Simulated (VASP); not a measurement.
# Be3Se4 (Cmmm) in VASP: single point with PBE

Aim: the single point of Be3Se4 with PBE.

Program: VASP 6.6.1. These are calculated values, not measurements. Logs are shortened: lines on timing, memory, paths and dates and some standing lists are left out, and cuts for length are marked.

## 1. The cell of the first run

Symmetry: Cmmm, No. 65, orthorhombic system. The conventional cell has a = 6.949 Å, b = 9.882 Å, c = 3.335 Å, α = 90.00°, β = 90.00°, γ = 90.00°. Within 3.2 Å of Be (site symmetry 2/m) lie 6 Se at 2.41 to 2.47 Å. Be (site symmetry mmm) has 6 Se at 2.32 to 2.46 Å within 3.1 Å. Within 3.2 Å of Se (site symmetry 2mm) lie 4 Be at 2.46 to 2.47 Å. Within 3.1 Å of Se (site symmetry m2m) lie 5 Be at 2.32 to 2.41 Å.

The cell was generated, and may not be a known phase.

## 2. Single point, PBE

The input, INCAR:

```
SYSTEM = Be3Se4
  ALGO = Normal
  EDIFF = 1E-6
  ENCUT = 600
  GGA = PE
  GGA_COMPAT = .FALSE.
  ISIF = 2
  ISMEAR = 0
  LASPH = .TRUE.
  LCHARG = .FALSE.
  LREAL = .FALSE.
  LWAVE = .FALSE.
  NBANDS = 24
  NELM = 120
  PREC = Accurate
  SIGMA = 0.2
```

The input, KPOINTS:

```
k-points
0
G
  3 3 5
  0 0 0
```

The input, POSCAR:

```
Be3Se4
1.0
    3.4747062428     -4.9411419133      0.0000000000
    3.4747062428      4.9411419133      0.0000000000
    0.0000000000      0.0000000000      3.3352649184
Be Se
3 4
Direct
    0.5000000000      0.0000000000      0.5000000000
    0.0000000000      0.5000000000      0.5000000000
    0.0000000000      0.0000000000      0.0000000000
    0.7399710717      0.7399710717      0.5000000000
    0.2600289283      0.2600289283      0.5000000000
    0.2344687588      0.7655312412      0.0000000000
    0.7655312412      0.2344687588      0.0000000000
```

Potentials or basis: VASP PAW PBE potentials, release 64 (Be, Se).

The run is started by

```console
cat potpaw_PBE.64/Be/POTCAR potpaw_PBE.64/Se/POTCAR > POTCAR
mpirun -np 1 vasp_std > vasp.out
```

OUTCAR:

```text
SYSTEM = Be3Se4
   EDIFF = 1E-6
   ENCUT = 600
   GGA = PE
   ISIF = 2
   ISMEAR = 0
   LASPH = .TRUE.
   LREAL = .FALSE.
   NELM = 120
   PREC = Accurate

 ion  position               nearest neighbor table
   1  0.500  0.000  0.500-   6 2.41   7 2.41   6 2.41   7 2.41   4 2.47   5 2.47
   2  0.000  0.500  0.500-   6 2.41   7 2.41   6 2.41   7 2.41   4 2.47   5 2.47
   3  0.000  0.000  0.000-   6 2.32   7 2.32   4 2.46   5 2.46   4 2.46   5 2.46
   4  0.740  0.740  0.500-   3 2.46   3 2.46   1 2.47   2 2.47
   5  0.260  0.260  0.500-   3 2.46   3 2.46   1 2.47   2 2.47
   6  0.234  0.766  0.000-   3 2.32   2 2.41   1 2.41   1 2.41   2 2.41
   7  0.766  0.234  0.000-   3 2.32   2 2.41   1 2.41   1 2.41   2 2.41

  LATTYP: Found a base centered orthorhombic cell.
 ALAT       =     6.9494124856
 B/A-ratio  =     1.4220315526
 C/A-ratio  =     0.4799348039

  Lattice vectors:

 A1 = (   3.4747062428,  -4.9411419133,   0.0000000000)
 A2 = (   3.4747062428,   4.9411419133,   0.0000000000)
 A3 = (   0.0000000000,   0.0000000000,   3.3352649184)

Analysis of symmetry for initial positions (statically):
=====================================================================
 Subroutine PRICEL returns:
 Original cell was already a primitive cell.

 Routine SETGRP: Setting up the symmetry group for a
 base centered orthorhombic supercell.

 Subroutine GETGRP returns: Found  8 space group operations
 (whereof  8 operations were pure point group operations)
 out of a pool of  8 trial point group operations.

The static configuration has the point symmetry D_2h.

Analysis of symmetry for dynamics (positions and initial velocities):
=====================================================================
 Subroutine PRICEL returns:
 Original cell was already a primitive cell.

 Routine SETGRP: Setting up the symmetry group for a
 base centered orthorhombic supercell.

 Subroutine GETGRP returns: Found  8 space group operations
 (whereof  8 operations were pure point group operations)
 out of a pool of  8 trial point group operations.

The dynamic configuration has the point symmetry D_2h.

 Subroutine INISYM returns: Found  8 space group operations
 (whereof  8 operations are pure point group operations),
 and found     1 'primitive' translations

----------------------------------------------------------------------------------------

                                     Primitive cell

  volume of cell :     114.5264

  direct lattice vectors                    reciprocal lattice vectors
     3.474706243 -4.941141913  0.000000000     0.143897056 -0.101191184  0.000000000
     3.474706243  4.941141913  0.000000000     0.143897056  0.101191184  0.000000000
     0.000000000  0.000000000  3.335264918     0.000000000  0.000000000  0.299826258

  length of vectors
     6.040568424  6.040568424  3.335264918     0.175914805  0.175914805  0.299826258

  position of ions in fractional coordinates (direct lattice)
     0.500000000  1.000000000  0.500000000
     1.000000000  0.500000000  0.500000000
     0.000000000  0.000000000  0.000000000
     0.739971072  0.739971072  0.500000000
     0.260028928  0.260028928  0.500000000
     0.234468759  0.765531241  0.000000000
     0.765531241  0.234468759  0.000000000

  ion indices of the primitive-cell ions
   primitive index   ion index
                 1           1
                 2           2
                 3           3
                 4           4
                 5           5
                 6           6
                 7           7

----------------------------------------------------------------------------------------

 KPOINTS: k-points

Automatic generation of k-mesh.
 Grid dimensions read from file:
 generate k-points for:    3    3    5

 Generating k-lattice:

  Cartesian coordinates                     Fractional coordinates (reciprocal lattice)
     0.047965685 -0.033730395  0.000000000     0.333333333 -0.000000000  0.000000000
     0.047965685  0.033730395  0.000000000    -0.000000000  0.333333333  0.000000000
     0.000000000  0.000000000  0.059965252     0.000000000  0.000000000  0.200000000

  Length of vectors
     0.058638268  0.058638268  0.059965252

  Shift w.r.t. Gamma in fractional coordinates (k-lattice)
     0.000000000  0.000000000  0.000000000

 Subroutine IBZKPT returns following result:
 ===========================================

 Found     12 irreducible k-points:

 Following reciprocal coordinates:
            Coordinates               Weight
  0.000000  0.000000  0.000000      1.000000
  0.333333 -0.000000  0.000000      4.000000
  0.333333  0.333333  0.000000      2.000000
 -0.333333  0.333333  0.000000      2.000000
  0.000000  0.000000  0.200000      2.000000
  0.333333 -0.000000  0.200000      8.000000
  0.333333  0.333333  0.200000      4.000000
 -0.333333  0.333333  0.200000      4.000000
  0.000000  0.000000  0.400000      2.000000
  0.333333 -0.000000  0.400000      8.000000
  0.333333  0.333333  0.400000      4.000000
 -0.333333  0.333333  0.400000      4.000000
   k-points           NKPTS =     12   k-points in BZ     NKDIM =     12   number of bands    NBANDS=     24
   number of dos      NEDOS =    301   number of ions     NIONS =      7
   total plane-waves  NPLWV =  64512
   dimension x,y,z NGX =    48 NGY =   48 NGZ =   28
   dimension x,y,z NGXF=    96 NGYF=   96 NGZF=   56
   ions per type =               3   4
   NGX,Y,Z   is equivalent  to a cutoff of  13.21, 13.21, 13.96 a.u.
   NGXF,Y,Z  is equivalent  to a cutoff of  26.42, 26.42, 27.91 a.u.
 SYSTEM =  Be3Se4
   PREC   = accura    normal or accurate (medium, high low for compatibility)
   ISTART =      0    job   : 0-new  1-cont  2-samecut
   ICHARG =      2    charge: 1-file 2-atom 10-const
   ISPIN  =      1    spin polarized calculation?
   LNONCOLLINEAR =      F non collinear calculations
   LSORBIT =      F    spin-orbit coupling
   LASPH  =      T    aspherical Exc in radial PAW
   ENCUT  =  600.0 eV  44.10 Ry    6.64 a.u.  12.06 12.06  6.66*2*pi/ulx,y,z
   NELM   =    120;   NELMIN=  2; NELMDL= -5     # of ELM steps
   EDIFF  = 0.1E-05   stopping-criterion for ELM
   LREAL  =      F    real-space projection
   EDIFFG = 0.1E-04   stopping-criterion for IOM
   NSW    =      0    number of steps for IOM
   IBRION =     -1    ionic relax: 0-MD 1-quasi-New 2-CG
   NFREE  =      0    steps in history (QN), initial steepest desc. (CG)
   ISIF   =      2    stress and relaxation
   ISYM   =      2    0-nonsym 1-usesym 2-fastsym
   POTIM  = 0.5000    time-step for ionic-motion
   TEBEG  =    0.0;   TEEND  =   0.0 temperature during run
   PSTRESS=    0.0 pullay stress
   NELECT =      30.0000    total number of electrons
   NUPDOWN=      -1.0000    fix difference up-down
   EMIN   =  10.00;   EMAX   =-10.00  energy-range for DOS
   EFERMI =   0.00;   METHOD = LEGACY
   ISMEAR =     0;   SIGMA  =   0.20  broadening in eV -4-tet -1-fermi 0-gaus
   EFERMI_NEDOS =   21; number of points for ismear=-14 and -15
   IALGO  =     38    algorithm
   IMIX   =      4    mixing-type and parameters
     AMIX     =   0.40;   BMIX     =  1.00
     AMIX_MAG =   1.60;   BMIX_MAG =  1.00
  volume/ion in A,a.u.               =      16.36       110.41
  Fermi-wavevector in a.u.,A,eV,Ry     =   1.047482  1.979454 14.928571  1.097219
  Thomas-Fermi vector in A             =   2.182364
   LORBIT       =      0    0 simple, 1 ext, 2 COOP (PROOUT), +10 PAW based schemes
   GGA     = PE    functional components
   LHFCALC =     F    Hartree Fock is set to
   AEXX    =    0.0000 exact exchange contribution
   IVDW    =     0    specifies the selected vdW correction
   LEPSILON=     F    determine dielectric tensor
   LRPA    =     F    only Hartree local field effects (RPA)
 non-spin polarized calculation
 Gauss-broadening in eV      SIGMA  =   0.20
  energy-cutoff  :      600.00
  volume of cell :      114.53
 maximum number of plane-waves:      3844
   NGX = 25   NGY = 25   NGZ = 13

 number of electron      29.9999999 magnetization

 Free energy of the ion-electron system (eV)
  ---------------------------------------------------
  ext. energy  EPLUGINS =         0.00000000
  ---------------------------------------------------
  free energy    TOTEN  =       -26.52322693 eV

  energy without entropy =      -26.45532240  energy(sigma->0) =      -26.48927466

 E-fermi :   4.6709     XC(G=0): -10.0842

 val. band max:        4.6700115297   @ k =   0.3333   0.3333   0.0000
 cond. band min:       4.7192639550   @ k =   0.0000   0.0000   0.0000
 fundamental gap:      0.0492524253
 Fermi energy:         4.6708994758

 k-point     1 :       0.0000    0.0000    0.0000
  band No.  band energies     occupation
      1     -10.1265      2.00000
      2      -8.4709      2.00000
      3      -8.0361      2.00000
      4      -7.3679      2.00000
      5      -2.4089      2.00000
      6      -1.3018      2.00000
[... 16 lines left out ...]
     23      10.3993      0.00000
     24      10.5893      0.00000

 k-point     2 :       0.3333   -0.0000    0.0000
  band No.  band energies     occupation
      1      -9.8023      2.00000
      2      -8.9113      2.00000
      3      -8.0783      2.00000
      4      -7.5602      2.00000
      5      -1.6628      2.00000
      6      -0.6951      2.00000
[... 16 lines left out ...]
     23      11.0191      0.00000
     24      11.2103      0.00000

 k-point     3 :       0.3333    0.3333    0.0000
  band No.  band energies     occupation
      1      -9.3400      2.00000
      2      -9.1304      2.00000
      3      -8.5708      2.00000
      4      -7.5746      2.00000
      5      -0.6157      2.00000
      6      -0.3700      2.00000
[... 16 lines left out ...]
     23      12.0306      0.00000
     24      12.1576      0.00000
[... 190 lines left out ...]
 k-point    11 :       0.3333    0.3333    0.4000
  band No.  band energies     occupation
      1      -8.1890      2.00000
      2      -8.0764      2.00000
      3      -7.7280      2.00000
      4      -7.2642      2.00000
      5      -1.7131      2.00000
      6      -0.9807      2.00000
[... 16 lines left out ...]
     23      10.6272      0.00000
     24      11.1597      0.00000

 k-point    12 :      -0.3333    0.3333    0.4000
  band No.  band energies     occupation
      1      -8.5130      2.00000
      2      -7.8740      2.00000
      3      -7.4936      2.00000
      4      -7.2671      2.00000
      5      -1.8010      2.00000
      6      -1.1182      2.00000
[... 16 lines left out ...]
     23      10.5811      0.00000
     24      10.6150      0.00000

------------------------ aborting loop because EDIFF is reached ----------------------------------------

  FORCE on cell =-STRESS in cart. coord.  units (eV):
  Direction    XX          YY          ZZ          XY          YZ          ZX
  --------------------------------------------------------------------------------------
  -------------------------------------------------------------------------------------
  Total       -0.0971901     -0.1063901     -0.2476085     -0.0000000      0.0000000      0.0000000
  in kB       -1.3596491     -1.4883531     -3.4639406     -0.0000000      0.0000000      0.0000000
  external PRESSURE =      -2.1039809 kB  Pullay stress =       0.0000000 kB

 VOLUME and BASIS-vectors are now :
 -----------------------------------------------------------------------------
  energy-cutoff  :      600.00
  volume of cell :      114.53
      direct lattice vectors                 reciprocal lattice vectors
     3.474706243 -4.941141913  0.000000000     0.143897056 -0.101191184  0.000000000
     3.474706243  4.941141913  0.000000000     0.143897056  0.101191184  0.000000000
     0.000000000  0.000000000  3.335264918     0.000000000  0.000000000  0.299826258

 POSITION                                       TOTAL-FORCE (eV/Angst)
 -----------------------------------------------------------------------------------
      1.73735     -2.47057      1.66763         0.000000      0.000000     -0.000000
      1.73735      2.47057      1.66763         0.000000      0.000000     -0.000000
      0.00000      0.00000      0.00000         0.000000      0.000000     -0.000000
      5.14236      0.00000      1.66763        -0.022555      0.000000     -0.000000
      1.80705      0.00000      1.66763         0.022555      0.000000      0.000000
      3.47471      2.62406      0.00000         0.000000      0.069132     -0.000000
      3.47471     -2.62406      0.00000         0.000000     -0.069132      0.000000
 -----------------------------------------------------------------------------------
    total drift:                               -0.000000     -0.000000     -0.000000

  FREE ENERGIE OF THE ION-ELECTRON SYSTEM (eV)
  ---------------------------------------------------
  free  energy   TOTEN  =       -26.5232269251 eV

  energy  without entropy=      -26.4553224034  energy(sigma->0) =      -26.48927466
```

Run time: 52 s. Hardware: 1 thread of Intel Xeon 8481C, shared host; peak memory 0.24 GiB.

Results:

```
Free energy            : -26.5232 eV
Pressure               : -0.2 GPa
Largest force          : 0.069 eV/Å
Band gap on the k mesh : zero (bands 15 and 16 overlap by 1.41 eV)
```

Forces on the atoms (eV/Å):
```
Be   0.000  0.000  0.000
Be   0.000  0.000  0.000
Be   0.000  0.000  0.000
Se  -0.023  0.000  0.000
Se   0.023  0.000  0.000
Se   0.000  0.069  0.000
Se   0.000 -0.069  0.000
```

Levels at points of the mesh, in eV from the Fermi level:
| k point | band 11 | band 12 | band 13 | band 14 | band 15 | band 16 | band 17 | band 18 | band 19 | band 20 |
| --- | --- | --- | --- | --- | --- | --- | --- | --- | --- | --- |
| (0.00, 0.00, 0.00) | -0.02 | 0.05 | 0.08 | 0.15 | 0.65 | 0.75 | 1.78 | 3.48 | 4.00 | 4.18 |

Caveat: the k points lie up to 0.38 Å⁻¹ apart, too coarse for converged energies and pressures of a metal.

The gap in the log of VASP goes by the Fermi energy; the results here count the filled bands.